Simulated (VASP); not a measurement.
# ZnSe (F-43m) in VASP: further runs

Runs on ZnSe. Level: LDA. Tasks: elastic constants.

Everything below comes from runs of VASP 6.6.1. Logs are shortened: lines on timing, memory, paths and dates and some standing lists are left out, and cuts for length are marked.

## 1. The cell of the first run

Symmetry: F-43m, No. 216, cubic system. Conventional cell: a = 5.419 Å, b = 5.419 Å, c = 5.419 Å, α = 90.00°, β = 90.00°, γ = 90.00°. Zn (site symmetry -43m) has 4 Se at 2.35 Å within 3.1 Å. Within 3.1 Å of Se (site symmetry -43m) lie 4 Zn at 2.35 Å.

## 2. Elastic constants, LDA

INCAR

```
SYSTEM = ZnSe
PREC = Accurate
ENCUT = 600
EDIFF = 1E-8
ISMEAR = 0
SIGMA = 0.01
LREAL = .False.
LASPH = .True.
NELM = 80
ALGO = Normal
ISIF = 3
LWAVE = .False.
LCHARG = .False.
GGA = CA
NBANDS = 16
IBRION = 6
NFREE = 2
POTIM = 0.015
NSW = 1
```

KPOINTS

```
regular mesh
0
Gamma
  8 8 8
  0 0 0
```

POSCAR

```
ZnSe
1.0
    0.0000000000      2.7094174428      2.7094174428
    2.7094174428      0.0000000000      2.7094174428
    2.7094174428      2.7094174428      0.0000000000
Zn Se
1 1
Direct
    0.0000000000      0.0000000000      0.0000000000
    0.7500000000      0.7500000000      0.7500000000
```

Potentials or basis: VASP PAW LDA potentials, release 64 (Zn, Se).

On the command line:

```console
$ cat potpaw_LDA.64/Zn/POTCAR potpaw_LDA.64/Se/POTCAR > POTCAR
$ mpirun -np 1 vasp_std > vasp.out
```

OUTCAR:

```text
SYSTEM = ZnSe
   PREC = Accurate
   ENCUT = 600
   EDIFF = 1E-8
   ISMEAR = 0
   LREAL = .False.
   LASPH = .True.
   NELM = 80
   ISIF = 3
   GGA = CA
   IBRION = 6
   NFREE = 2
   POTIM = 0.015
   NSW = 1

 ion  position               nearest neighbor table
   1  0.000  0.000  0.000-   2 2.35   2 2.35   2 2.35   2 2.35
   2  0.750  0.750  0.750-   1 2.35   1 2.35   1 2.35   1 2.35

  LATTYP: Found a face centered cubic cell.
 ALAT       =     5.4188348856

  Lattice vectors:

 A1 = (   0.0000000000,   2.7094174428,   2.7094174428)
 A2 = (   2.7094174428,   0.0000000000,   2.7094174428)
 A3 = (   2.7094174428,   2.7094174428,   0.0000000000)

Analysis of symmetry for initial positions (statically):
=====================================================================
 Subroutine PRICEL returns:
 Original cell was already a primitive cell.

 Routine SETGRP: Setting up the symmetry group for a
 face centered cubic supercell.

 Subroutine GETGRP returns: Found 24 space group operations
 (whereof 24 operations were pure point group operations)
 out of a pool of 48 trial point group operations.

The static configuration has the point symmetry T_d .

Analysis of symmetry for dynamics (positions and initial velocities):
=====================================================================
 Subroutine PRICEL returns:
 Original cell was already a primitive cell.

 Routine SETGRP: Setting up the symmetry group for a
 face centered cubic supercell.

 Subroutine GETGRP returns: Found 24 space group operations
 (whereof 24 operations were pure point group operations)
 out of a pool of 48 trial point group operations.

The dynamic configuration has the point symmetry T_d .

 Subroutine INISYM returns: Found 24 space group operations
 (whereof 24 operations are pure point group operations),
 and found     1 'primitive' translations

----------------------------------------------------------------------------------------

                                     Primitive cell

  volume of cell :      39.7794

  direct lattice vectors                    reciprocal lattice vectors
     0.000000000  2.709417443  2.709417443    -0.184541515  0.184541515  0.184541515
     2.709417443  0.000000000  2.709417443     0.184541515 -0.184541515  0.184541515
     2.709417443  2.709417443  0.000000000     0.184541515  0.184541515 -0.184541515

  length of vectors
     3.831694894  3.831694894  3.831694894     0.319635280  0.319635280  0.319635280

  position of ions in fractional coordinates (direct lattice)
     0.000000000  0.000000000  0.000000000
     0.750000000  0.750000000  0.750000000

  ion indices of the primitive-cell ions
   primitive index   ion index
                 1           1
                 2           2

----------------------------------------------------------------------------------------

 KPOINTS: regular mesh

Automatic generation of k-mesh.
 Grid dimensions read from file:
 generate k-points for:    8    8    8

 Generating k-lattice:

  Cartesian coordinates                     Fractional coordinates (reciprocal lattice)
    -0.023067689  0.023067689  0.023067689     0.125000000  0.000000000  0.000000000
     0.023067689 -0.023067689  0.023067689     0.000000000  0.125000000  0.000000000
     0.023067689  0.023067689 -0.023067689     0.000000000  0.000000000  0.125000000

  Length of vectors
     0.039954410  0.039954410  0.039954410

  Shift w.r.t. Gamma in fractional coordinates (k-lattice)
     0.000000000  0.000000000  0.000000000

 Subroutine IBZKPT returns following result:
 ===========================================

 Found     29 irreducible k-points:

[... 44 lines left out ...]
   NELM   =     80;   NELMIN=  2; NELMDL= -5     # of ELM steps
   EDIFF  = 0.1E-07   stopping-criterion for ELM
   LREAL  =      F    real-space projection
   EDIFFG = 0.1E-06   stopping-criterion for IOM
   NSW    =     61    number of steps for IOM
   IBRION =      6    ionic relax: 0-MD 1-quasi-New 2-CG
   NFREE  =      2    steps in history (QN), initial steepest desc. (CG)
   ISIF   =      3    stress and relaxation
   ISYM   =      2    0-nonsym 1-usesym 2-fastsym
   POTIM  = 0.0150    time-step for ionic-motion
   TEBEG  =    0.0;   TEEND  =   0.0 temperature during run
   PSTRESS=    0.0 pullay stress
   NELECT =      18.0000    total number of electrons
   NUPDOWN=      -1.0000    fix difference up-down
   EMIN   =  10.00;   EMAX   =-10.00  energy-range for DOS
   EFERMI =   0.00;   METHOD = LEGACY
   ISMEAR =     0;   SIGMA  =   0.01  broadening in eV -4-tet -1-fermi 0-gaus
   EFERMI_NEDOS =   21; number of points for ismear=-14 and -15
   IALGO  =     38    algorithm
   IMIX   =      4    mixing-type and parameters
     AMIX     =   0.40;   BMIX     =  1.00
     AMIX_MAG =   1.60;   BMIX_MAG =  1.00
  volume/ion in A,a.u.               =      19.89       134.22
  Fermi-wavevector in a.u.,A,eV,Ry     =   1.256839  2.375082 21.492375  1.579645
  Thomas-Fermi vector in A             =   2.390528
   LORBIT       =      0    0 simple, 1 ext, 2 COOP (PROOUT), +10 PAW based schemes
   GGA     = CA    functional components
   LHFCALC =     F    Hartree Fock is set to
   AEXX    =    0.0000 exact exchange contribution
   IVDW    =     0    specifies the selected vdW correction
   LEPSILON=     F    determine dielectric tensor
   LRPA    =     F    only Hartree local field effects (RPA)
 finite differences with symmetry
 non-spin polarized calculation
 Gauss-broadening in eV      SIGMA  =   0.01
  energy-cutoff  :      600.00
  volume of cell :       39.78
 maximum number of plane-waves:      1363
   NGX = 15   NGY = 15   NGZ = 15

--------------------------------------- Ionic step        1  -------------------------------------------

 number of electron      18.0000004 magnetization

 Free energy of the ion-electron system (eV)
  ---------------------------------------------------
  ext. energy  EPLUGINS =         0.00000000
  ---------------------------------------------------
  free energy    TOTEN  =        -7.29417381 eV

  energy without entropy =       -7.29417381  energy(sigma->0) =       -7.29417381

------------------------ aborting loop because EDIFF is reached ----------------------------------------

  FORCE on cell =-STRESS in cart. coord.  units (eV):
  Direction    XX          YY          ZZ          XY          YZ          ZX
  --------------------------------------------------------------------------------------
  -------------------------------------------------------------------------------------
  Total        1.8587199      1.8587199      1.8587199      0.0000000      0.0000000      0.0000000
  in kB       74.8629192     74.8629192     74.8629192      0.0000000      0.0000000      0.0000000
  external PRESSURE =      74.8629192 kB  Pullay stress =       0.0000000 kB
[... 89 lines left out ...]
  FREE ENERGIE OF THE ION-ELECTRON SYSTEM (eV)
  ---------------------------------------------------
  free  energy   TOTEN  =        -7.2627011053 eV

  energy  without entropy=       -7.2627011053  energy(sigma->0) =       -7.26270111

[... ionic steps 4 to 14 ...]

--------------------------------------- Ionic step       15  -------------------------------------------

 number of electron      18.0000002 magnetization

------------------------ aborting loop because EDIFF is reached ----------------------------------------
[... 67 lines left out ...]
--------------------------------------- Ionic step       17  -------------------------------------------

 number of electron      18.0000003 magnetization

 Free energy of the ion-electron system (eV)
  ---------------------------------------------------
  ext. energy  EPLUGINS =         0.00000000
  ---------------------------------------------------
  free energy    TOTEN  =        -7.29323698 eV

  energy without entropy =       -7.29323698  energy(sigma->0) =       -7.29323698

 E-fermi :   2.9434     XC(G=0): -10.3097

 val. band max:        2.8082605837   @ k =   0.0000   0.0000   0.0000
 cond. band min:       4.4356275260   @ k =   0.0000   0.0000   0.0000
 fundamental gap:      1.6273669423
 Fermi energy:         2.9433529188

 k-point     1 :       0.0000    0.0000    0.0000
  band No.  band energies     occupation
      1     -11.4600      2.00000
      2      -4.4855      2.00000
      3      -4.4739      2.00000
      4      -4.4622      2.00000
      5      -3.9830      2.00000
      6      -3.9829      2.00000
[... 433 lines left out ...]
      3      -4.3025      2.00000
      4      -4.0440      2.00000
      5      -3.9746      2.00000
      6      -3.6970      2.00000
[... 8 lines left out ...]
     15      15.8660      0.00000
     16      16.8942      0.00000

 [... further k-points ...]
[... 5 lines left out ...]
  --------------------------------------------------------------------------------------
  -------------------------------------------------------------------------------------
  Total        1.8598765      1.8629559      1.8629559      0.0000000     -0.1497946      0.0000000
  in kB       74.9095057     75.0335307     75.0335307      0.0000000     -6.0332159      0.0000000
  external PRESSURE =      74.9921891 kB  Pullay stress =       0.0000000 kB
[... 17 lines left out ...]
  FREE ENERGIE OF THE ION-ELECTRON SYSTEM (eV)
  ---------------------------------------------------
  free  energy   TOTEN  =        -7.2932369763 eV

  energy  without entropy=       -7.2932369763  energy(sigma->0) =       -7.29323698

 INTERNAL STRAIN TENSORS FROM STRAINED CELLS
 ============================================

 INTERNAL STRAIN TENSOR FOR ION    1 for displacements in x,y,z  (eV/Angst):
          X           Y           Z          XY          YZ          ZX
  --------------------------------------------------------------------------------
  x     0.00000    -0.00000    -0.00000     0.00000    -9.99038    -0.00000
  y    -0.00000     0.00000     0.00000     0.00000    -0.00000    -9.99070
  z    -0.00000    -0.00000     0.00000    -9.99049    -0.00000     0.00000

 INTERNAL STRAIN TENSORS FROM DISPLACED ATOMS
 ============================================

 INTERNAL STRAIN TENSOR FOR ION    1 for displacements in x,y,z  (eV/Angst):
          X           Y           Z          XY          YZ          ZX
  --------------------------------------------------------------------------------
  x     0.00000     0.00000     0.00000     0.00000    -9.98517     0.00000
  y     0.00000     0.00000     0.00000     0.00000     0.00000    -9.98517
  z     0.00000     0.00000     0.00000    -9.98517     0.00000     0.00000

 INTERNAL STRAIN TENSOR FOR ION    2 for displacements in x,y,z  (eV/Angst):
          X           Y           Z          XY          YZ          ZX
  --------------------------------------------------------------------------------
  x    -0.00000     0.00000     0.00000     0.00000     9.98507     0.00000
  y     0.00000     0.00000     0.00000     0.00000     0.00000     9.98507
  z     0.00000     0.00000    -0.00000     9.98507     0.00000     0.00000

 Eigenvectors and eigenvalues of the dynamical matrix
 ----------------------------------------------------

   1 f  =    7.540071 THz    47.375664 2PiTHz  251.509700 cm-1    31.183214 meV
             X         Y         Z           dx          dy          dz
      0.000000  0.000000  0.000000     0.000000    0.739647    0.000000
      4.064126  4.064126  4.064126     0.000000   -0.672995    0.000000
[... 21 lines left out ...]
   6 f/i=    0.000559 THz     0.003509 2PiTHz    0.018631 cm-1     0.002310 meV
             X         Y         Z           dx          dy          dz
      0.000000  0.000000  0.000000     0.000000    0.000000   -0.672995
      4.064126  4.064126  4.064126     0.000000    0.000000   -0.739647

--------------------------------------------------------------------------------------------------------

 ELASTIC MODULI CONTR FROM IONIC RELAXATION (kBar)
 Direction    XX          YY          ZZ          XY          YZ          ZX
 --------------------------------------------------------------------------------
 XX          -0.0000      0.0000      0.0000      0.0000      0.0000      0.0000
 YY           0.0000     -0.0000      0.0000      0.0000      0.0000     -0.0000
 ZZ           0.0000      0.0000     -0.0000      0.0000      0.0000      0.0000
 XY           0.0000      0.0000      0.0000   -482.6302      0.0000      0.0000
 YZ           0.0000      0.0000      0.0000      0.0000   -482.6302      0.0000
 ZX           0.0000     -0.0000      0.0000      0.0000      0.0000   -482.6302
 --------------------------------------------------------------------------------

 TOTAL ELASTIC MODULI (kBar)
 Direction    XX          YY          ZZ          XY          YZ          ZX
 --------------------------------------------------------------------------------
 XX        1197.1121    854.0601    854.0601      0.0000     -0.0000     -0.0000
 YY         854.0601   1197.1121    854.0601      0.0000      0.0000     -0.0000
 ZZ         854.0601    854.0601   1197.1121      0.0000      0.0000     -0.0000
 XY           0.0000      0.0000      0.0000    426.5485     -0.0000      0.0000
 YZ          -0.0000      0.0000      0.0000     -0.0000    426.5485      0.0000
 ZX          -0.0000     -0.0000     -0.0000      0.0000      0.0000    426.5485
 --------------------------------------------------------------------------------
```

Wall time 5 min (1 thread of Intel Xeon 6975P-C (Granite Rapids), shared host); peak memory 0.3 GiB.

Results:

- Elastic constants C11, C12, C44: 127, 93, 43 GPa
- Voigt bulk modulus: 104 GPa
- Highest phonon frequency at Γ, LO-TO splitting left out: 252 cm⁻¹

Phonon frequencies in cm⁻¹ (negative: imaginary):
| q point | frequencies |
| --- | --- |
| (0.000, 0.000, 0.000) | 0 0 0 252 252 252 |

Elastic tensor in Voigt notation (GPa, in the Cartesian axes of the cell as first typed):
```
127  93  93   0   0   0
 93 127  93   0   0   0
 93  93 127   0   0   0
  0   0   0  43   0   0
  0   0   0   0  43   0
  0   0   0   0   0  43
```

Clamped-ion elastic tensor (GPa):
```
127  93  93   0   0   0
 93 127  93   0   0   0
 93  93 127   0   0   0
  0   0   0  91   0   0
  0   0   0   0  91   0
  0   0   0   0   0  91
```

On the elastic constants: the cell is under a pressure of 7.5 GPa, the mean of the first three numbers on OUTCAR's first "in kB" line. By convention, VASP's IBRION = 6 tables give the curvature of the energy in logarithmic strain, while the moduli and stability follow from the slopes of stress against strain. In a stressed cell the two differ by the pressure in the nine constants of the upper-left block (C11, C12, …, C33). So 7.5 GPa was added to those nine, and the others, such as C44, are unchanged. That makes C11 127 GPa in place of 120, and the Voigt bulk modulus 104 GPa in place of 97. The table in the OUTCAR excerpt is as VASP printed it.

Caveat: the cell is under stress, which shifts elastic constants.

## 3. Elastic constants, LDA

This run uses another cell than the first one, of 20.52 Å³/atom.

INCAR

```
PREC = Accurate
ENCUT = 600
EDIFF = 1E-8
ISMEAR = 0
SIGMA = 0.01
LREAL = F
LASPH = T
NELM = 80
ALGO = Normal
ISIF = 3
LWAVE = F
LCHARG = T
NBANDS = 16
IBRION = 6
NFREE = 2
POTIM = 0.015
NSW = 1
```

KPOINTS

```
Automatic mesh
0
Gamma
  8 8 8
```

POSCAR

```
ZnSe
1.0
    0.0000000000      2.7379037172      2.7379037172
    2.7379037172      0.0000000000      2.7379037172
    2.7379037172      2.7379037172      0.0000000000
Zn Se
1 1
Direct
    0.0000000000      0.0000000000      0.0000000000
    0.7500000000      0.7500000000      0.7500000000
```

Potentials or basis: VASP PAW LDA potentials, release 64 (Zn, Se).

On the command line:

```console
$ cat potpaw_LDA.64/Zn/POTCAR potpaw_LDA.64/Se/POTCAR > POTCAR
$ mpirun -np 1 vasp_std > vasp.out
```

Wall time 5.2 min (1 thread of Intel Xeon 6975P-C (Granite Rapids), shared host); peak memory 0.31 GiB.

The run converged. Its results:

| Quantity | Value |
| --- | --- |
| Elastic constants C11, C12, C44 | 116, 79, 43 GPa |
| Voigt bulk modulus | 91 GPa |
| Highest phonon frequency at Γ, LO-TO splitting left out | 239 cm⁻¹ |

Phonon frequencies in cm⁻¹ (negative: imaginary):
```tsv
q point	frequencies
(0.000, 0.000, 0.000)	0 0 0 239 239 239
```

Elastic tensor in Voigt notation (GPa, in the Cartesian axes of the cell as first typed):
```
116  79  79   0   0   0
 79 116  79   0   0   0
 79  79 116   0   0   0
  0   0   0  43   0   0
  0   0   0   0  43   0
  0   0   0   0   0  43
```

Clamped-ion elastic tensor (GPa):
```
116  79  79   0   0   0
 79 116  79   0   0   0
 79  79 116   0   0   0
  0   0   0  81   0   0
  0   0   0   0  81   0
  0   0   0   0   0  81
```

On the elastic constants: here the cell is under a pressure of 4.4 GPa, so 4.4 GPa was added to the nine constants of the upper-left block (C11, C12, …, C33). That makes C11 116 GPa in place of 111, and the Voigt bulk modulus 91 GPa in place of 87.

Caveat: the cell is under stress, which shifts elastic constants.
